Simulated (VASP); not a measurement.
# Te (P1) in VASP: single point with PBE

Aim: the single point of Te with PBE.

Everything below comes from runs of VASP 6.6.1. Logs are shortened: lines on timing, memory, paths and dates and some standing lists are left out, and cuts for length are marked.

## Step 1: The cell of the first run

The typed cell holds 3 atoms: a = 4.383 Å, b = 4.383 Å, c = 5.977 Å, α = 90.79°, β = 90.79°, γ = 58.70°.

## Step 2: Single point, PBE

The input, INCAR:

```
SYSTEM = Te
PREC = Accurate ; ENCUT = 500
EDIFF = 1E-6 ; ISMEAR = -1
SIGMA = 0.05 ; LREAL = .FALSE.
LASPH = .TRUE. ; NELM = 120
ALGO = Normal ; ISIF = 2
LWAVE = .FALSE. ; LCHARG = .TRUE.
GGA = PE ; LELF = .TRUE.
LVHAR = .TRUE. ; NBANDS = 16
GGA_COMPAT = .FALSE.
```

The input, KPOINTS:

```
regular mesh
0
G
  6 6 4
  0 0 0
```

The input, POSCAR:

```
Te
1.0
    3.8202894285     -2.1482026000      0.0000000000
    3.8202894285      2.1482026000      0.0000000000
   -0.0942908673      0.0000000000      5.9760906531
Te
3
Direct
    0.7344610277      0.6103458431      0.6641533729
    0.2957410552      0.3274484045      0.3313514455
    0.0175070072      0.0475030024     -0.0035631284
```

Potentials or basis: VASP PAW PBE potentials, release 64 (Te).

The run is started by

```bash
> cat potpaw_PBE.64/Te/POTCAR > POTCAR
> mpirun -np 1 vasp_std > vasp.out
```

OUTCAR:

```text
SYSTEM = Te
   PREC = Accurate
   ENCUT = 500
   EDIFF = 1E-6
   ISMEAR = -1
   LREAL = .FALSE.
   LASPH = .TRUE.
   NELM = 120
   ISIF = 2
   GGA = PE

 ion  position               nearest neighbor table
   1  0.734  0.610  0.664-   2 2.91   3 2.91   3 3.36   2 3.36   3 3.38   2 3.39
   2  0.296  0.327  0.331-   3 2.90   1 2.91   1 3.36   1 3.39   3 3.40   3 3.40
   3  0.018  0.048  0.996-   2 2.90   1 2.91   1 3.36   1 3.38   2 3.40   2 3.40

  LATTYP: Found a base centered monoclinic cell.
 ALAT       =     7.6405788570
 B/A-ratio  =     0.5623140969
 C/A-ratio  =     0.7822489081
 COS(beta)  =    -0.0157760547

  Lattice vectors:

 A1 = (   3.8202894285,  -2.1482026000,   0.0000000000)
 A2 = (   3.8202894285,   2.1482026000,   0.0000000000)
 A3 = (  -0.0942908673,   0.0000000000,   5.9760906531)

Analysis of symmetry for initial positions (statically):
=====================================================================
 Subroutine PRICEL returns:
 Original cell was already a primitive cell.

 Routine SETGRP: Setting up the symmetry group for a
 base centered monoclinic supercell.

 Subroutine GETGRP returns: Found  1 space group operations
 (whereof  1 operations were pure point group operations)
 out of a pool of  4 trial point group operations.

The static configuration has the point symmetry C_1 .

Analysis of symmetry for dynamics (positions and initial velocities):
=====================================================================
 Subroutine PRICEL returns:
 Original cell was already a primitive cell.

 Routine SETGRP: Setting up the symmetry group for a
 base centered monoclinic supercell.

 Subroutine GETGRP returns: Found  1 space group operations
 (whereof  1 operations were pure point group operations)
 out of a pool of  4 trial point group operations.

The dynamic configuration has the point symmetry C_1 .

 Subroutine INISYM returns: Found  1 space group operations
 (whereof  1 operations are pure point group operations),
 and found     1 'primitive' translations

----------------------------------------------------------------------------------------

                                     Primitive cell

  volume of cell :      98.0886

  direct lattice vectors                    reciprocal lattice vectors
     3.820289429 -2.148202600  0.000000000     0.130880136 -0.232752721  0.002065029
     3.820289429  2.148202600  0.000000000     0.130880136  0.232752721  0.002065029
    -0.094290867  0.000000000  5.976090653     0.000000000  0.000000000  0.167333472

  length of vectors
     4.382851324  4.382851324  5.976834468     0.267035023  0.267035023  0.167333472

  position of ions in fractional coordinates (direct lattice)
     0.734461028  0.610345843  0.664153373
     0.295741055  0.327448404  0.331351445
     0.017507007  0.047503002  0.996436872

  ion indices of the primitive-cell ions
   primitive index   ion index
                 1           1
                 2           2
                 3           3

----------------------------------------------------------------------------------------

 KPOINTS: regular mesh

Automatic generation of k-mesh.
 Grid dimensions read from file:
 generate k-points for:    6    6    4

 Generating k-lattice:

  Cartesian coordinates                     Fractional coordinates (reciprocal lattice)
     0.021813356 -0.038792120  0.000344172     0.166666667  0.000000000 -0.000000000
     0.021813356  0.038792120  0.000344172     0.000000000  0.166666667 -0.000000000
     0.000000000  0.000000000  0.041833368     0.000000000  0.000000000  0.250000000

  Length of vectors
     0.044505837  0.044505837  0.041833368

  Shift w.r.t. Gamma in fractional coordinates (k-lattice)
     0.000000000  0.000000000  0.000000000

 Subroutine IBZKPT returns following result:
 ===========================================

 Found     76 irreducible k-points:

 Following reciprocal coordinates:
            Coordinates               Weight
  0.000000  0.000000  0.000000      1.000000
  0.166667  0.000000  0.000000      2.000000
  0.000000 -0.166667  0.000000      2.000000
  0.333333 -0.000000 -0.000000      2.000000
  0.000000 -0.333333  0.000000      2.000000
  0.500000 -0.000000  0.000000      1.000000
[... 16 lines left out ...]
  0.000000 -0.166667 -0.250000      2.000000
  0.333333 -0.000000  0.250000      2.000000
 [... further k-points ...]
   k-points           NKPTS =     76   k-points in BZ     NKDIM =     76   number of bands    NBANDS=     16
   number of dos      NEDOS =    301   number of ions     NIONS =      3
   total plane-waves  NPLWV =  49152
   dimension x,y,z NGX =    32 NGY =   32 NGZ =   48
   dimension x,y,z NGXF=    64 NGYF=   64 NGZF=   96
   ions per type =               3
   NGX,Y,Z   is equivalent  to a cutoff of  12.14, 12.14, 13.35 a.u.
   NGXF,Y,Z  is equivalent  to a cutoff of  24.28, 24.28, 26.70 a.u.
 SYSTEM =  Te
   PREC   = accura    normal or accurate (medium, high low for compatibility)
   ISTART =      0    job   : 0-new  1-cont  2-samecut
   ICHARG =      2    charge: 1-file 2-atom 10-const
   ISPIN  =      1    spin polarized calculation?
   LNONCOLLINEAR =      F non collinear calculations
   LSORBIT =      F    spin-orbit coupling
   LASPH  =      T    aspherical Exc in radial PAW
   ENCUT  =  500.0 eV  36.75 Ry    6.06 a.u.   7.99  7.99 10.90*2*pi/ulx,y,z
   NELM   =    120;   NELMIN=  2; NELMDL= -5     # of ELM steps
   EDIFF  = 0.1E-05   stopping-criterion for ELM
   LREAL  =      F    real-space projection
   EDIFFG = 0.1E-04   stopping-criterion for IOM
   NSW    =      0    number of steps for IOM
   IBRION =     -1    ionic relax: 0-MD 1-quasi-New 2-CG
   NFREE  =      0    steps in history (QN), initial steepest desc. (CG)
   ISIF   =      2    stress and relaxation
   ISYM   =      2    0-nonsym 1-usesym 2-fastsym
   POTIM  = 0.5000    time-step for ionic-motion
   TEBEG  =    0.0;   TEEND  =   0.0 temperature during run
   PSTRESS=    0.0 pullay stress
   NELECT =      18.0000    total number of electrons
   NUPDOWN=      -1.0000    fix difference up-down
   EMIN   =  10.00;   EMAX   =-10.00  energy-range for DOS
   EFERMI =   0.00;   METHOD = LEGACY
   ISMEAR =    -1;   SIGMA  =   0.05  broadening in eV -4-tet -1-fermi 0-gaus
   EFERMI_NEDOS =   21; number of points for ismear=-14 and -15
   IALGO  =     38    algorithm
   IMIX   =      4    mixing-type and parameters
     AMIX     =   0.40;   BMIX     =  1.00
     AMIX_MAG =   1.60;   BMIX_MAG =  1.00
  volume/ion in A,a.u.               =      32.70       220.64
  Fermi-wavevector in a.u.,A,eV,Ry     =   0.930307  1.758025 11.775440  0.865470
  Thomas-Fermi vector in A             =   2.056681
   LORBIT       =      0    0 simple, 1 ext, 2 COOP (PROOUT), +10 PAW based schemes
   GGA     = PE    functional components
   LHFCALC =     F    Hartree Fock is set to
   AEXX    =    0.0000 exact exchange contribution
   IVDW    =     0    specifies the selected vdW correction
   LEPSILON=     F    determine dielectric tensor
   LRPA    =     F    only Hartree local field effects (RPA)
 non-spin polarized calculation
  energy-cutoff  :      500.00
  volume of cell :       98.09
 maximum number of plane-waves:      2509
   NGX = 15   NGY = 15   NGZ = 21

 number of electron      17.9999999 magnetization

 Free energy of the ion-electron system (eV)
  ---------------------------------------------------
  ext. energy  EPLUGINS =         0.00000000
  ---------------------------------------------------
  free energy    TOTEN  =        -9.38745719 eV

  energy without entropy =       -9.38495223  energy(sigma->0) =       -9.38620471

 E-fermi :   6.4824     XC(G=0):  -9.2585

 val. band max:        6.4438413135   @ k =  -0.3333   0.3333   0.5000
 cond. band min:       6.4900832745   @ k =  -0.3333   0.3333   0.5000
 fundamental gap:      0.0462419610
 Fermi energy:         6.4823929038

 k-point     1 :       0.0000    0.0000    0.0000
  band No.  band energies     occupation
      1      -7.3394      2.00000
      2      -4.0278      2.00000
      3      -4.0034      2.00000
      4       3.4789      2.00000
      5       3.8084      2.00000
      6       3.8336      2.00000
[... 8 lines left out ...]
     15      12.4806      0.00000
     16      12.6473      0.00000

 k-point     2 :       0.1667    0.0000    0.0000
  band No.  band energies     occupation
      1      -7.1255      2.00000
      2      -4.0546      2.00000
      3      -3.9502      2.00000
      4       2.2541      2.00000
      5       2.9395      2.00000
      6       3.2712      2.00000
[... 8 lines left out ...]
     15      12.4763      0.00000
     16      13.0566      0.00000

 k-point     3 :       0.0000   -0.1667    0.0000
  band No.  band energies     occupation
      1      -7.1252      2.00000
      2      -4.0557      2.00000
      3      -3.9497      2.00000
      4       2.2518      2.00000
      5       2.9361      2.00000
      6       3.2770      2.00000
[... 8 lines left out ...]
     15      12.4810      0.00000
     16      13.0470      0.00000

 k-point     4 :       0.3333   -0.0000   -0.0000
  band No.  band energies     occupation
      1      -6.5442      2.00000
      2      -4.3923      2.00000
      3      -3.7887      2.00000
      4       1.4181      2.00000
      5       2.0912      2.00000
      6       2.6717      2.00000
[... 8 lines left out ...]
     15      13.5634      0.00000
     16      14.4051      0.00000

 k-point     5 :       0.0000   -0.3333    0.0000
  band No.  band energies     occupation
      1      -6.5423      2.00000
      2      -4.3970      2.00000
      3      -3.7866      2.00000
      4       1.4174      2.00000
      5       2.0855      2.00000
      6       2.6773      2.00000
[... 8 lines left out ...]
     15      13.5649      0.00000
     16      14.3907      0.00000

 k-point     6 :       0.5000   -0.0000    0.0000
  band No.  band energies     occupation
      1      -6.0340      2.00000
      2      -4.8451      2.00000
      3      -3.6965      2.00000
      4       1.4683      2.00000
      5       1.8573      2.00000
      6       2.5781      2.00000
[... 8 lines left out ...]
     15      15.1699      0.00000
     16      15.4971      0.00000

 k-point     7 :      -0.0000    0.5000    0.0000
  band No.  band energies     occupation
      1      -6.0282      2.00000
      2      -4.8545      2.00000
      3      -3.6936      2.00000
      4       1.4655      2.00000
      5       1.8545      2.00000
      6       2.5755      2.00000
[... 8 lines left out ...]
     15      15.1597      0.00000
     16      15.4932      0.00000

 k-point     8 :       0.1667    0.1667    0.0000
  band No.  band energies     occupation
      1      -7.1347      2.00000
      2      -4.0750      2.00000
      3      -3.9464      2.00000
      4       2.1861      2.00000
      5       2.9150      2.00000
      6       3.3891      2.00000
[... 8 lines left out ...]
     15      12.6604      0.00000
     16      12.9842      0.00000

 k-point     9 :       0.3333    0.1667    0.0000
  band No.  band energies     occupation
      1      -6.7417      2.00000
      2      -4.1778      2.00000
      3      -3.9410      2.00000
      4       1.6577      2.00000
      5       1.8697      2.00000
      6       3.4494      2.00000
[... 8 lines left out ...]
     15      13.2724      0.00000
     16      14.2064      0.00000
[... 172 lines left out ...]
 k-point    19 :      -0.3333    0.3333    0.0000
  band No.  band energies     occupation
      1      -5.8171      2.00000
      2      -4.4338      2.00000
      3      -4.4031      2.00000
      4       1.8870      2.00000
      5       1.9061      2.00000
      6       3.1017      2.00000
[... 8 lines left out ...]
     15      12.3016      0.00000
     16      15.0659      0.00000

 k-point    20 :       0.5000    0.5000    0.0000
  band No.  band energies     occupation
      1      -6.1070      2.00000
      2      -4.8521      2.00000
      3      -3.7226      2.00000
      4       1.3657      2.00000
      5       1.9292      2.00000
      6       2.5886      2.00000
[... 8 lines left out ...]
     15      15.1289      0.00000
     16      15.5245      0.00000

 k-point    21 :       0.0000    0.0000    0.2500
  band No.  band energies     occupation
      1      -7.1149      2.00000
      2      -5.3875      2.00000
      3      -2.5779      2.00000
      4       2.9817      2.00000
      5       3.5795      2.00000
      6       3.9772      2.00000
[... 8 lines left out ...]
     15      12.1958      0.00000
     16      12.5950      0.00000

 k-point    22 :       0.1667    0.0000    0.2500
  band No.  band energies     occupation
      1      -6.9025      2.00000
      2      -5.2784      2.00000
      3      -2.7523      2.00000
      4       2.4160      2.00000
      5       2.5326      2.00000
      6       3.3860      2.00000
[... 8 lines left out ...]
     15      12.4640      0.00000
     16      12.8438      0.00000

 k-point    23 :       0.0000   -0.1667   -0.2500
  band No.  band energies     occupation
      1      -6.9018      2.00000
      2      -5.2799      2.00000
      3      -2.7509      2.00000
      4       2.4156      2.00000
      5       2.5239      2.00000
      6       3.3940      2.00000
[... 8 lines left out ...]
     15      12.4670      0.00000
     16      12.8445      0.00000

 k-point    24 :       0.3333   -0.0000    0.2500
  band No.  band energies     occupation
      1      -6.3265      2.00000
      2      -5.1172      2.00000
      3      -3.2153      2.00000
      4       1.0584      2.00000
      5       1.9583      2.00000
      6       2.8468      2.00000
[... 8 lines left out ...]
     15      13.7333      0.00000
     16      14.3121      0.00000

 [... further k-points ...]

------------------------ aborting loop because EDIFF is reached ----------------------------------------

  FORCE on cell =-STRESS in cart. coord.  units (eV):
  Direction    XX          YY          ZZ          XY          YZ          ZX
  --------------------------------------------------------------------------------------
  -------------------------------------------------------------------------------------
  Total        1.0125991      1.2651758      1.1419077     -0.0087555      0.0088680      0.1209495
  in kB       16.5397685     20.6653508     18.6518927     -0.1430129      0.1448500      1.9755857
  external PRESSURE =      18.6190040 kB  Pullay stress =       0.0000000 kB

 VOLUME and BASIS-vectors are now :
 -----------------------------------------------------------------------------
  energy-cutoff  :      500.00
  volume of cell :       98.09
      direct lattice vectors                 reciprocal lattice vectors
     3.820289429 -2.148202600  0.000000000     0.130880136 -0.232752721  0.002065029
     3.820289429  2.148202600  0.000000000     0.130880136  0.232752721  0.002065029
    -0.094290867  0.000000000  5.976090653     0.000000000  0.000000000  0.167333472

 POSITION                                       TOTAL-FORCE (eV/Angst)
 -----------------------------------------------------------------------------------
      5.07493     -0.26662      3.96904        -0.005637      0.005168     -0.005029
      2.34952      0.06811      1.98019         0.011784     -0.008244     -0.003140
      0.15440      0.06444      5.95480        -0.006146      0.003076      0.008170
 -----------------------------------------------------------------------------------
    total drift:                               -0.000001     -0.000058     -0.000033

  FREE ENERGIE OF THE ION-ELECTRON SYSTEM (eV)
  ---------------------------------------------------
  free  energy   TOTEN  =        -9.3874571890 eV

  energy  without entropy=       -9.3849522252  energy(sigma->0) =       -9.38620471
```

It took 61 s on 1 thread of Intel Xeon Platinum 8375C at 2.90GHz (Ice Lake), shared host; peak memory 0.25 GiB.

What came out:

```yaml
Free_energy: -9.3875 eV
Pressure: 1.9 GPa
Largest_force: 0.015 eV/Å
Band_gap_on_the_k_mesh: 0.05 eV
```

Forces in eV/Å, atoms in the order of the input:
```
Te  -0.006  0.005 -0.005
Te   0.012 -0.008 -0.003
Te  -0.006  0.003  0.008
```

Levels at points of the mesh, in eV from the valence-band top:
| k point | band 5 | band 6 | band 7 | band 8 | band 9 | band 10 | band 11 | band 12 | band 13 | band 14 |
| --- | --- | --- | --- | --- | --- | --- | --- | --- | --- | --- |
| (0.00, 0.00, 0.00) | -2.64 | -2.61 | -1.75 | -1.72 | -1.04 | 0.94 | 1.02 | 1.67 | 4.87 | 4.92 |
| (0.50, 0.00, 0.00) | -4.59 | -3.87 | -3.83 | -0.98 | -0.77 | 0.53 | 0.66 | 2.60 | 3.68 | 7.70 |
| (0.00, 0.50, 0.00) | -4.59 | -3.87 | -3.82 | -0.98 | -0.77 | 0.54 | 0.67 | 2.61 | 3.68 | 7.70 |
| (0.50, 0.50, 0.00) | -4.51 | -3.86 | -3.68 | -0.78 | -0.65 | 0.73 | 0.74 | 2.67 | 3.74 | 7.60 |
| (0.00, 0.00, 0.50) | -2.72 | -2.56 | -1.29 | -0.95 | -0.82 | 0.28 | 0.39 | 0.41 | 3.77 | 5.02 |
| (0.50, 0.00, 0.50) | -3.73 | -3.64 | -2.70 | -2.42 | -0.35 | 0.42 | 1.97 | 2.58 | 4.34 | 4.90 |
| (0.00, 0.50, 0.50) | -3.73 | -3.65 | -2.68 | -2.41 | -0.35 | 0.42 | 1.96 | 2.59 | 4.32 | 4.91 |
| (0.50, 0.50, 0.50) | -3.58 | -3.57 | -2.62 | -2.32 | -0.24 | 0.51 | 1.96 | 2.66 | 4.37 | 4.78 |

Caveat: spin-orbit coupling is left out, which moves the levels of the heavy elements. A k mesh can miss the band edges.
